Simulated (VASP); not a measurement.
# CaZrB2 (P4mm) in VASP: further runs

CaZrB2 is run at these levels: PBE; tasks: single point, relaxation of cell and atoms.

All numbers are computed with VASP 6.6.1; they aren't measurements. Logs are shortened: lines on timing, memory, paths and dates and some standing lists are left out, and cuts for length are marked.

## 1. The cell of the first run

It takes space group P4mm (No. 99, tetragonal). The conventional cell has a = 4.408 Å, b = 4.408 Å, c = 3.168 Å, α = 90.00°, β = 90.00°, γ = 90.00°. Ca (site symmetry 4mm) has 8 B at 2.63 to 2.81 Å and 2 Ca at 3.17 Å and 4 Zr at 3.19 Å within 3.5 Å. Zr (site symmetry 4mm) has 8 B at 2.45 to 3.05 Å and 2 Zr at 3.17 Å and 4 Ca at 3.19 Å within 3.2 Å. B (site symmetry 2mm) has 4 Zr at 2.45 to 3.05 Å and 4 Ca at 2.63 to 2.81 Å and 6 B at 3.12 to 3.17 Å within 3.2 Å.

The cell was generated, and may not be a known phase.

## 2. Single point, PBE

INCAR reads:

```
ALGO = Normal
EDIFF = 1E-6
ENCUT = 500
GGA = PE
GGA_COMPAT = False
ISIF = 2
ISMEAR = 0
LASPH = True
LCHARG = True
LELF = True
LREAL = False
LVHAR = True
LWAVE = False
NBANDS = 22
NELM = 120
PREC = Accurate
SIGMA = 0.1
```

KPOINTS reads:

```
k-points
0
Gamma
  4 4 4
```

POSCAR reads:

```
CaZrB2
1.0
    4.4077809903      0.0000000000      0.0000000000
    0.0000000000      4.4077809903      0.0000000000
    0.0000000000      0.0000000000      3.1675281619
Ca Zr B
1 1 2
Direct
    0.5000000000      0.5000000000      0.2523376132
    0.0000000000      0.0000000000      0.4675923362
    0.5000000000      0.0000000000      0.8018673153
    0.0000000000      0.5000000000      0.8018673153
```

Potentials or basis: VASP PAW PBE potentials, release 64 (Ca_sv, Zr_sv, B).

Command:

```
> cat potpaw_PBE.64/Ca_sv/POTCAR potpaw_PBE.64/Zr_sv/POTCAR potpaw_PBE.64/B/POTCAR > POTCAR
> mpirun -np 1 vasp_std > vasp.out
```

OUTCAR:

```text
EDIFF = 1E-6
   ENCUT = 500
   GGA = PE
   ISIF = 2
   ISMEAR = 0
   LASPH = True
   LREAL = False
   NELM = 120
   PREC = Accurate

 ion  position               nearest neighbor table
   1  0.500  0.500  0.252-   3 2.63   4 2.63   3 2.63   4 2.63   2 3.19   2 3.19   2 3.19   2 3.19

   2  0.000  0.000  0.468-   3 2.45   4 2.45   4 2.45   3 2.45   1 3.19   1 3.19   1 3.19   1 3.19

   3  0.500  0.000  0.802-   2 2.45   2 2.45   1 2.63   1 2.63
   4  0.000  0.500  0.802-   2 2.45   2 2.45   1 2.63   1 2.63

  LATTYP: Found a simple tetragonal cell.
 ALAT       =     4.4077809903
 C/A-ratio  =     0.7186219481

  Lattice vectors:

 A1 = (   4.4077809903,   0.0000000000,   0.0000000000)
 A2 = (   0.0000000000,   4.4077809903,   0.0000000000)
 A3 = (   0.0000000000,   0.0000000000,   3.1675281619)

Analysis of symmetry for initial positions (statically):
=====================================================================
 Subroutine PRICEL returns:
 Original cell was already a primitive cell.

 Routine SETGRP: Setting up the symmetry group for a
 simple tetragonal supercell.

 Subroutine GETGRP returns: Found  8 space group operations
 (whereof  8 operations were pure point group operations)
 out of a pool of 16 trial point group operations.

The static configuration has the point symmetry C_4v.

Analysis of symmetry for dynamics (positions and initial velocities):
=====================================================================
 Subroutine PRICEL returns:
 Original cell was already a primitive cell.

 Routine SETGRP: Setting up the symmetry group for a
 simple tetragonal supercell.

 Subroutine GETGRP returns: Found  8 space group operations
 (whereof  8 operations were pure point group operations)
 out of a pool of 16 trial point group operations.

The dynamic configuration has the point symmetry C_4v.

 Subroutine INISYM returns: Found  8 space group operations
 (whereof  8 operations are pure point group operations),
 and found     1 'primitive' translations

----------------------------------------------------------------------------------------

                                     Primitive cell

  volume of cell :      61.5404

  direct lattice vectors                    reciprocal lattice vectors
     4.407780990  0.000000000  0.000000000     0.226871526  0.000000000  0.000000000
     0.000000000  4.407780990  0.000000000     0.000000000  0.226871526  0.000000000
     0.000000000  0.000000000  3.167528162     0.000000000  0.000000000  0.315703586

  length of vectors
     4.407780990  4.407780990  3.167528162     0.226871526  0.226871526  0.315703586

  position of ions in fractional coordinates (direct lattice)
     0.500000000  0.500000000  0.252337613
     0.000000000  0.000000000  0.467592336
     0.500000000  0.000000000  0.801867315
     0.000000000  0.500000000  0.801867315

  ion indices of the primitive-cell ions
   primitive index   ion index
                 1           1
                 2           2
                 3           3
                 4           4

----------------------------------------------------------------------------------------

 KPOINTS: k-points

Automatic generation of k-mesh.
 Grid dimensions read from file:
 generate k-points for:    4    4    4

 Generating k-lattice:

  Cartesian coordinates                     Fractional coordinates (reciprocal lattice)
     0.056717882  0.000000000  0.000000000     0.250000000  0.000000000  0.000000000
     0.000000000  0.056717882  0.000000000     0.000000000  0.250000000  0.000000000
     0.000000000  0.000000000  0.078925897     0.000000000  0.000000000  0.250000000

  Length of vectors
     0.056717882  0.056717882  0.078925897

  Shift w.r.t. Gamma in fractional coordinates (k-lattice)
     0.000000000  0.000000000  0.000000000

 Subroutine IBZKPT returns following result:
 ===========================================

 Found     18 irreducible k-points:

 Following reciprocal coordinates:
            Coordinates               Weight
  0.000000  0.000000  0.000000      1.000000
  0.250000  0.000000  0.000000      4.000000
  0.500000  0.000000  0.000000      2.000000
  0.250000  0.250000  0.000000      4.000000
  0.500000  0.250000  0.000000      4.000000
  0.500000  0.500000  0.000000      1.000000
[... 10 lines left out ...]
  0.500000  0.250000  0.500000      4.000000
  0.500000  0.500000  0.500000      1.000000
   k-points           NKPTS =     18   k-points in BZ     NKDIM =     18   number of bands    NBANDS=     22
   number of dos      NEDOS =    301   number of ions     NIONS =      4
   total plane-waves  NPLWV =  24576
   dimension x,y,z NGX =    32 NGY =   32 NGZ =   24
   dimension x,y,z NGXF=    64 NGYF=   64 NGZF=   48
   ions per type =               1   1   2
   NGX,Y,Z   is equivalent  to a cutoff of  12.07, 12.07, 12.60 a.u.
   NGXF,Y,Z  is equivalent  to a cutoff of  24.14, 24.14, 25.19 a.u.
 SYSTEM =  unknown system
   PREC   = accura    normal or accurate (medium, high low for compatibility)
   ISTART =      0    job   : 0-new  1-cont  2-samecut
   ICHARG =      2    charge: 1-file 2-atom 10-const
   ISPIN  =      1    spin polarized calculation?
   LNONCOLLINEAR =      F non collinear calculations
   LSORBIT =      F    spin-orbit coupling
   LASPH  =      T    aspherical Exc in radial PAW
   ENCUT  =  500.0 eV  36.75 Ry    6.06 a.u.   8.04  8.04  5.78*2*pi/ulx,y,z
   NELM   =    120;   NELMIN=  2; NELMDL= -5     # of ELM steps
   EDIFF  = 0.1E-05   stopping-criterion for ELM
   LREAL  =      F    real-space projection
   EDIFFG = 0.1E-04   stopping-criterion for IOM
   NSW    =      0    number of steps for IOM
   IBRION =     -1    ionic relax: 0-MD 1-quasi-New 2-CG
   NFREE  =      0    steps in history (QN), initial steepest desc. (CG)
   ISIF   =      2    stress and relaxation
   ISYM   =      2    0-nonsym 1-usesym 2-fastsym
   POTIM  = 0.5000    time-step for ionic-motion
   TEBEG  =    0.0;   TEEND  =   0.0 temperature during run
   PSTRESS=    0.0 pullay stress
   NELECT =      28.0000    total number of electrons
   NUPDOWN=      -1.0000    fix difference up-down
   EMIN   =  10.00;   EMAX   =-10.00  energy-range for DOS
   EFERMI =   0.00;   METHOD = LEGACY
   ISMEAR =     0;   SIGMA  =   0.10  broadening in eV -4-tet -1-fermi 0-gaus
   EFERMI_NEDOS =   21; number of points for ismear=-14 and -15
   IALGO  =     38    algorithm
   IMIX   =      4    mixing-type and parameters
     AMIX     =   0.40;   BMIX     =  1.00
     AMIX_MAG =   1.60;   BMIX_MAG =  1.00
  volume/ion in A,a.u.               =      15.39       103.82
  Fermi-wavevector in a.u.,A,eV,Ry     =   1.259140  2.379430 21.571132  1.585433
  Thomas-Fermi vector in A             =   2.392715
   LORBIT       =      0    0 simple, 1 ext, 2 COOP (PROOUT), +10 PAW based schemes
   GGA     = PE    functional components
   LHFCALC =     F    Hartree Fock is set to
   AEXX    =    0.0000 exact exchange contribution
   IVDW    =     0    specifies the selected vdW correction
   LEPSILON=     F    determine dielectric tensor
   LRPA    =     F    only Hartree local field effects (RPA)
 non-spin polarized calculation
 Gauss-broadening in eV      SIGMA  =   0.10
  energy-cutoff  :      500.00
  volume of cell :       61.54
 maximum number of plane-waves:      1608
   NGX = 17   NGY = 17   NGZ = 11

 number of electron      28.0000002 magnetization

 Free energy of the ion-electron system (eV)
  ---------------------------------------------------
  ext. energy  EPLUGINS =         0.00000000
  ---------------------------------------------------
  free energy    TOTEN  =       -22.30364511 eV

  energy without entropy =      -22.29519745  energy(sigma->0) =      -22.29942128

 E-fermi :   6.0504     XC(G=0): -10.8823

 val. band max:        6.0149651863   @ k =   0.5000   0.0000   0.2500
 cond. band min:       6.0936858124   @ k =   0.5000   0.0000   0.0000
 fundamental gap:      0.0787206261
 Fermi energy:         6.0504120330

 k-point     1 :       0.0000    0.0000    0.0000
  band No.  band energies     occupation
      1     -42.3735      2.00000
      2     -33.4775      2.00000
      3     -20.4696      2.00000
      4     -20.4696      2.00000
      5     -20.1376      2.00000
      6     -14.6042      2.00000
[... 14 lines left out ...]
     21      10.0606      0.00000
     22      11.8781      0.00000

 k-point     2 :       0.2500    0.0000    0.0000
  band No.  band energies     occupation
      1     -42.3731      2.00000
      2     -33.4774      2.00000
      3     -20.4803      2.00000
      4     -20.4657      2.00000
      5     -20.1373      2.00000
      6     -14.6389      2.00000
[... 14 lines left out ...]
     21      10.8656      0.00000
     22      11.7905      0.00000

 k-point     3 :       0.5000    0.0000    0.0000
  band No.  band energies     occupation
      1     -42.3727      2.00000
      2     -33.4772      2.00000
      3     -20.4908      2.00000
      4     -20.4618      2.00000
      5     -20.1371      2.00000
      6     -14.6729      2.00000
[... 14 lines left out ...]
     21      10.5088      0.00000
     22      12.4868      0.00000

 k-point     4 :       0.2500    0.2500    0.0000
  band No.  band energies     occupation
      1     -42.3727      2.00000
      2     -33.4768      2.00000
      3     -20.4859      2.00000
      4     -20.4765      2.00000
      5     -20.1370      2.00000
      6     -14.6461      2.00000
[... 14 lines left out ...]
     21      10.9500      0.00000
     22      12.3727      0.00000

 k-point     5 :       0.5000    0.2500    0.0000
  band No.  band energies     occupation
      1     -42.3723      2.00000
      2     -33.4763      2.00000
      3     -20.4966      2.00000
      4     -20.4821      2.00000
      5     -20.1366      2.00000
      6     -14.6546      2.00000
[... 267 lines left out ...]
 k-point    16 :       0.2500    0.2500    0.5000
  band No.  band energies     occupation
      1     -42.3191      2.00000
      2     -33.4092      2.00000
      3     -20.7039      2.00000
      4     -20.4099      2.00000
      5     -20.4042      2.00000
      6     -14.9273      2.00000
[... 14 lines left out ...]
     21      12.1341      0.00000
     22      12.3894      0.00000

 k-point    17 :       0.5000    0.2500    0.5000
  band No.  band energies     occupation
      1     -42.3187      2.00000
      2     -33.4086      2.00000
      3     -20.7027      2.00000
      4     -20.4209      2.00000
      5     -20.4071      2.00000
      6     -14.9245      2.00000
[... 14 lines left out ...]
     21      11.6638      0.00000
     22      12.1576      0.00000

 k-point    18 :       0.5000    0.5000    0.5000
  band No.  band energies     occupation
      1     -42.3183      2.00000
      2     -33.4078      2.00000
      3     -20.7009      2.00000
      4     -20.4239      2.00000
      5     -20.4239      2.00000
      6     -14.9236      2.00000
[... 14 lines left out ...]
     21      11.5240      0.00000
     22      11.9611      0.00000

------------------------ aborting loop because EDIFF is reached ----------------------------------------

  FORCE on cell =-STRESS in cart. coord.  units (eV):
  Direction    XX          YY          ZZ          XY          YZ          ZX
  --------------------------------------------------------------------------------------
  -------------------------------------------------------------------------------------
  Total        0.0564130      0.0564130     -0.0505528      0.0000000      0.0000000      0.0000000
  in kB        1.4686883      1.4686883     -1.3161203      0.0000000      0.0000000      0.0000000
  external PRESSURE =       0.5404188 kB  Pullay stress =       0.0000000 kB

 VOLUME and BASIS-vectors are now :
 -----------------------------------------------------------------------------
  energy-cutoff  :      500.00
  volume of cell :       61.54
      direct lattice vectors                 reciprocal lattice vectors
     4.407780990  0.000000000  0.000000000     0.226871526  0.000000000  0.000000000
     0.000000000  4.407780990  0.000000000     0.000000000  0.226871526  0.000000000
     0.000000000  0.000000000  3.167528162     0.000000000  0.000000000  0.315703586

 POSITION                                       TOTAL-FORCE (eV/Angst)
 -----------------------------------------------------------------------------------
      2.20389      2.20389      0.79929         0.000000     -0.000000      0.012580
      0.00000      0.00000      1.48111         0.000000      0.000000      0.012274
      2.20389      0.00000      2.53994         0.000000      0.000000     -0.012427
      0.00000      2.20389      2.53994         0.000000      0.000000     -0.012427
 -----------------------------------------------------------------------------------
    total drift:                                0.000000     -0.000000     -0.000024

  FREE ENERGIE OF THE ION-ELECTRON SYSTEM (eV)
  ---------------------------------------------------
  free  energy   TOTEN  =       -22.3036451131 eV

  energy  without entropy=      -22.2951974550  energy(sigma->0) =      -22.29942128
```

It took 36 s on 1 thread of Intel Xeon 8481C, shared host; peak memory 0.17 GiB.

What came out:

* Free energy: -22.3036 eV
* Pressure: 0.1 GPa
* Largest force: 0.013 eV/Å
* Band gap on the k mesh: zero (bands 14 and 15 overlap by 0.66 eV)

Forces on the atoms (eV/Å):
```
Ca   0.000  0.000  0.013
Zr   0.000  0.000  0.012
B    0.000  0.000 -0.012
B    0.000  0.000 -0.012
```

Caveat: the k points lie up to 0.50 Å⁻¹ apart, too coarse for converged energies and pressures of a metal.

## 3. Relaxation of cell and atoms, PBE

This run uses another cell than the first one, of 16.45 Å³/atom.

INCAR reads:

```
SYSTEM = CaZrB2
PREC = Accurate
ENCUT = 500
EDIFF = 1E-7
ISMEAR = 0
SIGMA = 0.1
LREAL = .FALSE.
LASPH = .TRUE.
NELM = 120
ALGO = Normal
ISIF = 3
LWAVE = .FALSE.
LCHARG = .FALSE.
GGA = PE
IBRION = 2
NSW = 90
EDIFFG = -0.04
GGA_COMPAT = .FALSE.
NELMIN = 4
```

KPOINTS reads:

```
regular mesh
0
G
  4 4 4
  0 0 0
```

POSCAR reads:

```
CaZrB2
1.0
    4.1553916000      0.0000000000      0.0000000000
    0.0000000000      4.1553916000      0.0000000000
    0.0000000000      0.0000000000      3.8096365400
Ca Zr B
1 1 2
Direct
    0.5000000000      0.5000000000      0.1696801700
    0.0000000000      0.0000000000      0.4492500900
    0.5000000000      0.0000000000      0.8523671600
    0.0000000000      0.5000000000      0.8523671600
```

Potentials or basis: VASP PAW PBE potentials, release 64 (Ca_sv, Zr_sv, B).

Command:

```
> cat potpaw_PBE.64/Ca_sv/POTCAR potpaw_PBE.64/Zr_sv/POTCAR potpaw_PBE.64/B/POTCAR > POTCAR
> mpirun -np 1 vasp_std > vasp.out
```

Wall time 5.8 min (1 thread of Intel Xeon (Emerald Rapids), shared host); peak memory 0.18 GiB.

Results (log left out):

```
Free energy                           : -22.3047 eV
Relaxed volume                        : 15.36 Å³/atom
Relaxed cell                          : a = 4.412 Å, b = 4.412 Å, c = 3.157 Å, α = 90.00°, β = 90.00°, γ = 90.00°
Space group after relaxing (to 0.1 Å) : P4mm (No. 99)
Energy gained by relaxing             : 295.3 meV/atom
Ionic steps                           : 15
Pressure after relaxing               : 0.2 GPa
Largest force after relaxing          : 0.025 eV/Å
Band gap on the k mesh                : zero (bands 14 and 15 overlap by 0.69 eV)
```

Forces on the atoms (eV/Å):
```
Ca   0.000  0.000 -0.002
Zr   0.000  0.000 -0.025
B    0.000  0.000  0.013
B    0.000  0.000  0.013
```

Stress tensor (GPa, compression positive):
```
0.12 0.00 0.00
0.00 0.12 0.00
0.00 0.00 0.33
```

The path:
```
step  energy change (eV)  largest force (eV/Å)  pressure (GPa)  volume (Å³)
   1              0.0000                1.5030           -4.73        65.78
   2             -0.6616                1.1317            1.32        61.13
   3             -0.8357                0.8842           13.58        55.99
   4             -0.8658                0.9595            9.30        57.47
   5             -1.1637                0.2107           -0.59        63.02
   6             -1.1656                0.2487            0.03        62.58
   7             -1.1655                0.2354           -0.12        62.69
   8             -1.1710                0.1585           -0.23        62.67
   9             -1.1747                0.0810           -0.41        62.63
  10             -1.1771                0.1123            0.24        62.07
  11             -1.1775                0.1311            0.67        61.71
  12             -1.1787                0.1134            0.58        61.67
  13             -1.1810                0.0569            0.32        61.53
  14             -1.1791                0.0619           -0.10        61.25
  15             -1.1814                0.0246            0.19        61.45
```

Final structure:
```
CELL_PARAMETERS angstrom
4.41185 0.00000 0.00000
0.00000 4.41185 0.00000
0.00000 0.00000 3.15724
ATOMIC_POSITIONS crystal
Ca 0.50000 0.50000 0.25338
Zr 0.00000 0.00000 0.46751
B 0.50000 0.00000 0.80139
B 0.00000 0.50000 0.80139
```

Levels at points of the mesh, in eV from the Fermi level:
| k point | band 10 | band 11 | band 12 | band 13 | band 14 | band 15 | band 16 | band 17 | band 18 |
| --- | --- | --- | --- | --- | --- | --- | --- | --- | --- |
| (0.00, 0.00, 0.00) | -5.96 | -1.20 | -1.09 | -1.09 | 0.23 | 1.91 | 2.43 | 2.43 | 2.85 |
| (0.50, 0.00, 0.00) | -6.56 | -2.20 | -1.03 | -0.71 | -0.38 | 0.04 | 1.63 | 2.90 | 2.94 |
| (0.50, 0.50, 0.00) | -5.59 | -4.04 | -3.88 | -0.40 | 0.32 | 1.59 | 1.59 | 1.78 | 2.39 |
| (0.00, 0.00, 0.50) | -3.83 | -3.76 | -2.83 | -2.83 | -2.21 | 0.79 | 0.79 | 1.31 | 6.04 |
| (0.50, 0.00, 0.50) | -5.47 | -2.47 | -2.20 | -2.06 | -1.30 | 0.35 | 1.70 | 2.82 | 3.59 |
| (0.50, 0.50, 0.50) | -5.63 | -1.58 | -1.33 | -1.33 | -1.28 | 0.76 | 1.23 | 1.53 | 3.52 |

Caveat: the k points lie up to 0.50 Å⁻¹ apart in the final cell, too coarse for converged energies and pressures of a metal; a cell axis changed by over 15 % at a fixed basis, so the end point is rough.

[end of part 1 of 2]

The gap in the log of VASP goes by the Fermi energy; the results here count the filled bands.